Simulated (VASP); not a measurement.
InSb: single point with r2SCAN

InSb, a slab with vacuum:

```
Sb In
1.0
     4.63519    0.00000    0.00000
    -2.31760    4.01420    0.00000
     0.00000    0.00000   23.51540
Sb In
3 3
Cartesian
  0.0000 0.0000 7.4553
  0.0000 2.6761 11.3279
  2.3176 1.3381 15.1655
  0.0000 2.6761 8.3741
  2.3176 1.3381 12.2035
  0.0000 0.0000 16.0199
```

- Program: VASP 6.6.1
- Task: single point
- Functional: r2SCAN
- Potentials or basis: VASP PAW PBE potentials, release 64 (Sb, In_d)
- Cutoff: 520 eV
- k mesh: 9 × 9 × 1
- Occupations: gaussian, width 0.1 eV
- Spin: no spin polarisation

The largest force is 0.015 eV/Å and the band gap on the k mesh is zero (bands 27 and 28 overlap by 0.12 eV).

Forces on the atoms (eV/Å):
```
Sb   0.000  0.000  0.001
Sb   0.000  0.000 -0.015
Sb   0.000  0.000  0.006
In   0.000  0.000 -0.005
In   0.000  0.000  0.014
In   0.000  0.000  0.000
```

Levels at points of the mesh, in eV from the Fermi level:
```
           k point  band 25  band 26  band 27  band 28  band 29  band 30
(0.00, 0.00, 0.00)    -0.74     0.16     0.16     0.17     0.63     1.22
```

Wall time 20 min on 1 thread of Intel(R) Xeon(R) 6975P-C (Granite Rapids) (shared host), peak memory 0.65 GiB.

Caveat: the PAW data sets were made with another functional, which shifts forces and pressure a little; spin-orbit coupling is left out, which moves the levels of the heavy elements.
